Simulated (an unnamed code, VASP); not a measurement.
One calculation of Hg, two programs

INCAR

```
PREC     = Accurate       # precision mode
ENCUT    = 520            # plane-wave cutoff, eV
EDIFF    = 1E-6           # SCF threshold, eV
ISMEAR   = 0              # smearing method
SIGMA    = 0.15           # smearing width, eV
LREAL    = F              # projectors in reciprocal space
LASPH    = T              # aspherical terms in the spheres
NELM     = 80             # most SCF steps
ALGO     = Fast           # electronic algorithm
ISIF     = 2              # what is computed and relaxed
LWAVE    = F              # write WAVECAR
LCHARG   = F              # write CHGCAR
GGA      = PE             # functional
IVDW     = 12             # dispersion correction
NBANDS   = 12             # bands
```

The input KPOINTS:

```
Automatic mesh
0
Gamma
  20 20 20
```

The input POSCAR:

```
Hg
1.0
    0.0000000000      2.6849649073      1.8982701895
    2.6849649073      0.0000000000      1.8982701895
    2.6849649073      2.6849649073      0.0000000000
Hg
1
Direct
    0.0000000000      0.0000000000      0.0000000000
```

Input for the unnamed code:

```yaml
crystal:
  lattice:
    - [0.0, 2.6849649073, 1.8982701895]
    - [2.6849649073, 0.0, 1.8982701895]
    - [2.6849649073, 2.6849649073, 0.0]
  atoms:
    - { symbol: Hg, position: [0.0, 0.0, 0.0] }
basis:
  ecutwfc: 420
kpoints:
  mp_grid: { grid: [20, 20, 20] }
hamiltonian:
  xc: pbe
  dispersion: d3bj
scf:
  occupations: { method: gaussian, width: 0.15 }
output:
  forces: true
  stress: true
  eigenvalues: true
```

Alike in both runs: task single point; functional PBE; dispersion D3(BJ); k mesh 20 × 20 × 20; occupations gaussian, width 0.15 eV; no spin polarisation.

|  | VASP | unnamed code |
| --- | --- | --- |
| version | VASP 6.6.1 | unnamed code |
| potentials or method | VASP PAW PBE potentials, release 64 (Hg) | scalar-relativistic, plane waves, PAW |
| plane-wave cutoff (eV) | 520 | 420 |
| valence electrons in the cell | 12 | 20 |

```csv
,VASP,unnamed code,unnamed code less VASP
gap on the k mesh at the Fermi level (eV),none,none,-
pressure (GPa),-1.1,-1.2,-0.16
```

A gap of «none» marks a metal or a gap that the smearing closes. VASP's potentials hold 12 valence electrons a cell and the unnamed code's 20, so a difference there can come from the potentials and not from the codes.

Spin-orbit coupling is off throughout.

Time and hardware:

- unnamed code: 5.1 s of wall time on 1 thread (processor not recorded), started by `dft run input.yaml --threads 1 --pin off --max-ram 1228MiB --backend cpu --events-out ev --progress --plain --runs-dir out`.

Each time is that of a single run on a host shared with other jobs, which can slow it. A run may also have computed things that aren't shown. The unnamed code was a development build. These times show the scale of the cost.
